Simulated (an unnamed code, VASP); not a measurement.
TaO3: VASP beside the unnamed code

INCAR

```
SYSTEM = TaO3
PREC = Accurate ; ENCUT = 520
EDIFF = 1E-6 ; ISMEAR = 0
SIGMA = 0.1 ; LREAL = .False.
LASPH = .True. ; NELM = 200
ALGO = Normal ; ISIF = 2
LWAVE = .False. ; LCHARG = .False.
ISPIN = 2 ; MAGMOM = 0 0 0 2
LORBIT = 11 ; LMAXMIX = 4
LDIPOL = .True. ; IDIPOL = 3
DIPOL = 0.5 0.5 0.305 ; GGA = PE
IVDW = 12 ; NBANDS = 26
GGA_COMPAT = .False. ; NELMDL = -8
```

The input KPOINTS:

```
regular mesh
0
Gamma
  9 9 1
  0 0 0
```

The input POSCAR:

```
TaO3
1.0
    3.0290624782      0.0000000000      0.0000000000
   -1.5145312391      2.6232450558      0.0000000000
    0.0000000000      0.0000000000     19.2535936247
Ta O
1 3
Direct
    0.0000000000      0.0000000000      0.2662773980
    0.3333333333      0.6666666667      0.3248013720
    0.6666666667      0.3333333333      0.2077534240
    0.7777777778      0.2222222222      0.4219260977
```

Input for the unnamed code:

```yaml
crystal:
  lattice:
    - [3.0290624782, 0.0, 0.0]
    - [-1.5145312391, 2.6232450558, 0.0]
    - [0.0, 0.0, 19.2535936247]
  atoms:
    - { symbol: Ta, position: [0.0, 0.0, 0.266277398] }
    - { symbol: O, position: [0.3333333333, 0.6666666667, 0.324801372] }
    - { symbol: O, position: [0.6666666667, 0.3333333333, 0.207753424] }
    - { symbol: O, position: [0.7777777778, 0.2222222222, 0.4219260977], spin: 2.0 }
basis:
  ecutwfc: 420
kpoints:
  mp_grid: { grid: [9, 9, 1] }
hamiltonian:
  xc: pbe
  dispersion: d3bj
scf:
  occupations: { method: gaussian, width: 0.1 }
output:
  forces: true
  eigenvalues: true
  populations: true
magnetization:
  spin_polarized: true
efield:
  axis: 3
  dipole_correction: true
  ramp_width: 0.04
```

Alike in both runs: task single point; functional PBE; dispersion D3(BJ); k mesh 9 × 9 × 1; occupations gaussian, width 0.1 eV; collinear spin.

|  | VASP | unnamed code |
| --- | --- | --- |
| version | VASP 6.6.1 | unnamed code |
| potentials or method | VASP PAW PBE potentials, release 64 (Ta_pv, O) | scalar-relativistic, plane waves, PAW |
| plane-wave cutoff (eV) | 520 | 420 |
| valence electrons in the cell | 29 | 31 |

The unnamed code gave:

```
gap on the k mesh at the Fermi level (eV)                     : none
rms of the force components (eV/Å)                            : 0.474
net moment per atom (μB)                                      : 0.44
size of the moment on the site where the two differ most (μB) : 1.75
```

Task: Which values does VASP return?

Result: gap on the k mesh at the Fermi level (eV): none; rms of the force components (eV/Å): 0.451; net moment per atom (μB): 0.44; size of the moment on the site where the two differ most (μB): 1.50.

Site moments also hang on the region over which each program counts them. Atom by atom the forces differ by 0.031 eV/Å (rms over components). A gap of «none» marks a metal or a gap that the smearing closes. VASP's potentials hold 29 valence electrons a cell and the unnamed code's 31, so a difference there can come from the potentials and not from the codes.

Neither program's run includes spin-orbit coupling.

Time and hardware:

|  | VASP | unnamed code |
| --- | --- | --- |
| wall time | not given | 13 s |
| run on | 1 core | 1 thread |
| processor | virtual AMD Turin | Intel Xeon 6975P-C (Granite Rapids) |
| launch command | `mpirun -np 1 vasp_std > vasp.out` | `dft run input.yaml --threads 1 --pin off --max-ram 3072MiB --backend cpu --events-out ev --progress --plain --runs-dir out` |

Each run was timed once on a host shared with other jobs, which can slow it. A run may also have computed things that aren't shown. The unnamed code was a development build. These times show the scale of the cost.
